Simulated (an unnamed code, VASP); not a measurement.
## Ni: VASP beside the unnamed code

The input INCAR:

```
SYSTEM = Ni
PREC = Accurate
ENCUT = 520
EDIFF = 1E-7
ISMEAR = 0
SIGMA = 0.05
LREAL = .False.
LASPH = .True.
NELM = 150
ALGO = Fast
ISIF = 2
LWAVE = .False.
LCHARG = .False.
MAGMOM = 0 0 0.65
LORBIT = 11
LSORBIT = .True.
GGA_COMPAT = .False.
LORBMOM = .True.
LMAXMIX = 4
GGA = PE
NBANDS = 21
```

The input KPOINTS:

```
Automatic mesh
0
Gamma
  20 20 20
  0 0 0
```

The input POSCAR:

```
Ni
1.0
   -1.4006606523      1.4006606523      1.4006606523
    1.4006606523     -1.4006606523      1.4006606523
    1.4006606523      1.4006606523     -1.4006606523
Ni
1
Direct
    0.0000000000      0.0000000000      0.0000000000
```

Input for the unnamed code:

```yaml
crystal:
  lattice:
    - [-1.4006606523, 1.4006606523, 1.4006606523]
    - [1.4006606523, -1.4006606523, 1.4006606523]
    - [1.4006606523, 1.4006606523, -1.4006606523]
  atoms:
    - { symbol: Ni, position: [0.0, 0.0, 0.0], spin: 0.65, spin_axis: [0.0, 0.0, 1.0] }
basis:
  ecutwfc: 600
  ecutrho_ratio: 5
kpoints:
  mp_grid: { grid: [20, 20, 20] }
  band_path:
    path:
      - [[0.0, 0.0, 0.0], [0.5, -0.5, 0.5], [0.0, 0.0, 0.5], [0.0, 0.0, 0.0], [0.25, 0.25, 0.25], [0.5, -0.5, 0.5]]
      - [[0.25, 0.25, 0.25], [0.0, 0.0, 0.5]]
    npoints: 10
hamiltonian:
  xc: pbe
scf:
  occupations: { method: gaussian, width: 0.05 }
  lower_state_search: "off"
  n_extra_bands: 20
output:
  forces: true
  stress: true
  eigenvalues: true
  populations: true
  dos: { projected: true, de: 0.02, nscf_kmesh: { grid: [30, 30, 30] } }
  bader: true
magnetization:
  noncollinear: true
  spin_orbit: true
checkpoint:
  read: start.run
  write: ck
  compress: false
  write_wavefunctions: false
  write_every: 100000
```

Alike in both runs: task single point; functional PBE; k mesh 20 × 20 × 20; occupations gaussian, width 0.05 eV; non-collinear spin, spin-orbit coupling.

```csv
,VASP,unnamed code
version,VASP 6.6.1,unnamed code
potentials or method,"VASP PAW PBE potentials, release 64 (Ni)","plane waves, PAW"
plane-wave cutoff (eV),520,600
valence electrons in the cell,10,18
```

The unnamed code gave:

```
pressure (GPa)           : 0.0
net moment per atom (μB) : 0.58
```

Q: What did VASP give for the same quantities?

A: Pressure (GPa): 0.0; net moment per atom (μB): 0.57.

VASP's potentials hold 10 valence electrons a cell and the unnamed code's 18, so a difference there can come from the potentials and not from the codes. The unnamed code's warnings: stress scf threshold loose.
